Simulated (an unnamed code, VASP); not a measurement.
**NaF in VASP and in the unnamed code**

POSCAR

```
NaF
1.0
    3.3241739962      0.0000000000      0.0000000000
    0.0000000000      3.3241739962      0.0000000000
    0.0000000000      0.0000000000      4.7010919687
Na F
2 2
Direct
    0.0000000000      0.0000000000      0.0000000000
    0.5000000000      0.5000000000      0.5000000000
    0.5000000000      0.5000000000      0.0000000000
    0.0000000000      0.0000000000      0.5000000000
```

File INCAR.step1:

```
SYSTEM = NaF
  ALGO = Normal
  EDIFF = 1E-5
  ENCUT = 660
  GGA = PE
  GGA_COMPAT = .False.
  ISMEAR = 0
  LASPH = .True.
  LCHARG = .False.
  LREAL = .False.
  LWAVE = .True.
  NBANDS = 22
  NELM = 120
  PREC = Accurate
  SIGMA = 0.02
```

INCAR.step2

```
SYSTEM = NaF
  ALGO = Normal
  EDIFF = 1E-6
  ENCUT = 660
  GGA_COMPAT = .False.
  ISIF = 2
  ISMEAR = 0
  ISTART = 1
  LASPH = .True.
  LCHARG = .False.
  LMIXTAU = .True.
  LREAL = .False.
  LWAVE = .False.
  METAGGA = R2SCAN
  NBANDS = 22
  NELM = 120
  PREC = Accurate
  SIGMA = 0.02
```

The input KPOINTS:

```
k-points
0
Gamma
  8 8 6
  0 0 0
```

Input for the unnamed code:

```yaml
crystal:
  lattice:
    - [3.3241739962, 0.0, 0.0]
    - [0.0, 3.3241739962, 0.0]
    - [0.0, 0.0, 4.7010919687]
  atoms:
    - { symbol: Na, position: [0.0, 0.0, 0.0] }
    - { symbol: F, position: [0.5, 0.5, 0.0] }
    - { symbol: Na, position: [0.5, 0.5, 0.5] }
    - { symbol: F, position: [0.0, 0.0, 0.5] }
basis:
  ecutwfc: 500
kpoints:
  mp_grid: { grid: [8, 8, 6] }
  band_path:
    path:
      - [[0.0, 0.0, 0.0], [0.5, 0.5, 0.0], [0.625, 0.375, 0.25]]
      - [[0.75, 0.0, 0.0], [0.0, 0.0, 0.0], [0.5, 0.0, 0.5], [0.75, 0.25, 0.0], [0.5, 0.5, 0.0]]
    npoints: 10
hamiltonian:
  xc: r2scan
  pseudopotentials: { kind: paw, paw: { folder: soft_1 } }
scf:
  occupations: { method: gaussian, width: 0.02 }
  n_extra_bands: 8
output:
  forces: true
  stress: true
  eigenvalues: true
```

Alike in both runs: task single point; functional r2SCAN; k mesh 8 × 8 × 6; occupations gaussian, width 0.02 eV; no spin polarisation.

|  | VASP | unnamed code |
| --- | --- | --- |
| version | VASP 6.6.1 | unnamed code |
| potentials or method | VASP PAW PBE potentials, release 64 (Na_pv, F) | scalar-relativistic, plane waves, PAW |
| plane-wave cutoff (eV) | 660 | 500 |
| valence electrons in the cell | 28 | 32 |

|  | VASP | unnamed code | unnamed code less VASP |
| --- | --- | --- | --- |
| gap on the k mesh at the Fermi level (eV) | 6.94 | 6.90 | -0.036 |
| least direct gap on the mesh (eV) | 6.94 | 6.90 | -0.036 |
| pressure (GPa) | -3.9 | -3.2 | +0.70 |

VASP's potentials were made for PBE, not for r2SCAN. VASP's potentials hold 28 valence electrons a cell and the unnamed code's 32, so a difference there can come from the potentials and not from the codes.

Run times:

|  | VASP | unnamed code |
| --- | --- | --- |
| wall time | not given | 2.8 s |
| run on | 1 core | 4 threads |
| processor | Intel Xeon 8259CL | Intel Xeon Platinum 8375C (Ice Lake) |
| launch command | `mpirun -np 1 vasp_std > vasp.out` | `dft run input.yaml --threads 4 --pin off --max-ram 12288MiB --backend cpu --events-out ev --progress --plain --runs-dir out` |

Each time is that of a single run on a shared host, so it is rough. A run may also have computed things that aren't shown. The unnamed code was a development build. These times show the scale of the cost.
